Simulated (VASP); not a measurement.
# HoTeI: relaxation of cell and atoms with PBE

Crystal: HoTeI.

```
Ho Te I
1.0
     5.59768    0.00000    0.00000
    -2.79884    4.84773    0.00000
     0.00000    0.00000    8.38357
Ho Te I
2 2 2
Direct
  0.00000 0.00000 0.50000
  0.00000 0.00000 0.00000
  0.33333 0.66667 0.50000
  0.66667 0.33333 0.50000
  0.33333 0.66667 0.00000
  0.66667 0.33333 0.00000
```

The cell was generated, and may not be a known phase.

- Program: VASP 6.6.1
- Task: relaxation of cell and atoms
- Functional: PBE
- Potentials or basis: VASP PAW PBE potentials, release 64 (Ho_3, Te, I), 4f in core
- Cutoff: 500 eV
- k mesh: 12 × 12 × 6
- Occupations: gaussian, width 0.1 eV
- Spin: no spin polarisation
- Dipole correction: no
- Further INCAR settings: ALGO = Normal; EDIFF = 1e-07; IBRION = 2; EDIFFG = -0.01; NSW = 100; ISIF = 3

* Relaxed volume: 37.74 Å³/atom
* Relaxed cell: a = 5.614 Å, b = 5.614 Å, c = 8.296 Å, α = 90.00°, β = 90.00°, γ = 120.00°
* Space group after relaxing (to 0.1 Å): P6/mmm (No. 191)
* Energy gained by relaxing: 0.6 meV/atom
* Ionic steps: 5
* Pressure after relaxing: 0.0 GPa
* Band gap on the k mesh: zero (bands 22 and 23 overlap by 0.49 eV)

The path:
```
step  energy change (eV)  largest force (eV/Å)  pressure (GPa)  volume (Å³)
   1              0.0000                0.0000            0.22       227.50
   2             -0.0016                0.0000           -0.26       229.18
   3             -0.0022                0.0000           -0.09       228.59
   4             -0.0027                0.0000           -0.07       228.06
   5             -0.0034                0.0000            0.00       226.45
```

Final structure:
```
CELL_PARAMETERS angstrom
5.61424 0.00000 0.00000
-2.80712 4.86208 0.00000
0.00000 0.00000 8.29599
ATOMIC_POSITIONS crystal
Ho 0.00000 0.00000 0.50000
Ho 0.00000 0.00000 0.00000
Te 0.33333 0.66667 0.50000
Te 0.66667 0.33333 0.50000
I 0.33333 0.66667 0.00000
I 0.66667 0.33333 0.00000
```

Levels at points of the mesh, in eV from the Fermi level:
| k point | band 20 | band 21 | band 22 | band 23 | band 24 | band 25 |
| --- | --- | --- | --- | --- | --- | --- |
| (0.00, 0.00, 0.00) | -0.91 | -0.36 | -0.36 | 0.52 | 0.85 | 0.85 |
| (0.50, 0.00, 0.00) | -0.50 | -0.40 | -0.39 | 0.25 | 0.51 | 1.31 |
| (0.00, 0.00, 0.50) | -0.45 | -0.45 | 0.11 | 0.43 | 0.65 | 1.30 |
| (0.50, 0.00, 0.50) | -1.18 | -0.40 | 0.24 | 0.33 | 0.60 | 0.96 |

Wall time 23 min on 1 thread of AMD EPYC 9R45 96-Core Processor (Zen 5), with other jobs on the host, peak memory 0.63 GiB.

Caveat: spin-orbit coupling is left out, which moves the levels of the heavy elements; the 4f electrons are frozen in the core, so they carry no moment and show no levels; the run has no spin polarisation. Spin polarisation is off, so any magnetic state and its effect on volume and gap are missing.
